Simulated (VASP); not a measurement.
Here is a VASP 6.6.1 calculation.

POSCAR

```
In3GaP4
1.0
    4.0893212642      0.0000000000      0.0000000000
    0.0000000000      4.0893212642      0.0000000000
    0.0000000000      0.0000000000     11.6325111174
Ga P In
1 4 3
Direct
    0.0000000000      0.0000000000      0.0000000000
    0.0000000000      0.5000000000      0.1100860121
    0.5000000000      0.0000000000      0.3702926724
    0.0000000000      0.5000000000      0.6297073276
    0.5000000000      0.0000000000      0.8899139879
    0.5000000000      0.5000000000      0.2406627390
    0.0000000000      0.0000000000      0.5000000000
    0.5000000000      0.5000000000      0.7593372610
```

The input INCAR.step1:

```
ALGO     = Normal         # electronic algorithm
EDIFF    = 1E-5           # SCF threshold, eV
ENCUT    = 520            # plane-wave cutoff, eV
GGA      = PE             # functional
ISIF     = 2              # what is computed and relaxed
ISMEAR   = 0              # smearing method
KPAR     = 4            
LASPH    = T              # aspherical terms in the spheres
LREAL    = F              # projectors in reciprocal space
LWAVE    = T              # write WAVECAR
NBANDS   = 46             # bands
NELM     = 100            # most SCF steps
PREC     = Accurate       # precision mode
SIGMA    = 0.01           # smearing width, eV
```

File INCAR.step2:

```
AEXX     = 0.25           # exact-exchange fraction
ALGO     = Normal         # electronic algorithm
EDIFF    = 1E-6           # SCF threshold, eV
ENCUT    = 520            # plane-wave cutoff, eV
GGA      = PE             # functional
ISIF     = 2              # what is computed and relaxed
ISMEAR   = 0              # smearing method
ISTART   = 1            
KPAR     = 4            
LASPH    = T              # aspherical terms in the spheres
LCHARG   = T              # write CHGCAR
LHFCALC  = T              # exact exchange
LREAL    = F              # projectors in reciprocal space
LVHAR    = T            
LWAVE    = F              # write WAVECAR
NBANDS   = 46             # bands
NELM     = 100            # most SCF steps
PREC     = Accurate       # precision mode
PRECFOCK = Fast         
SIGMA    = 0.01           # smearing width, eV
```

File KPOINTS:

```
k-points
0
Gamma
  4 4 2
```

Potentials or basis: VASP PAW PBE potentials, release 64 (Ga_d, P, In_d).

Run with:

```bash
$ cat potpaw_PBE.64/Ga_d/POTCAR potpaw_PBE.64/P/POTCAR potpaw_PBE.64/In_d/POTCAR > POTCAR
$ cp INCAR.step1 INCAR
$ mpirun -np 4 vasp_std > vasp.out
$ cp INCAR.step2 INCAR
$ mpirun -np 4 vasp_std > vasp.out
```

(1) Estimate the band gap on the k mesh.

(2) Estimate the largest force.

(3) Estimate the pressure.

Results:

(1) 2.20 eV.

(2) 0.053 eV/Å.

(3) -0.4 GPa.

Caveat: the PAW data sets were made with another functional, which shifts forces and pressure a little; spin-orbit coupling is left out, which moves the levels of the heavy elements.

Timing: the PBE0 single point behind this (8 atoms in its input) took 14 min (wall time) on 4 MPI ranks of Intel Xeon 6975P-C (Granite Rapids). The host was shared, so the time is rough.
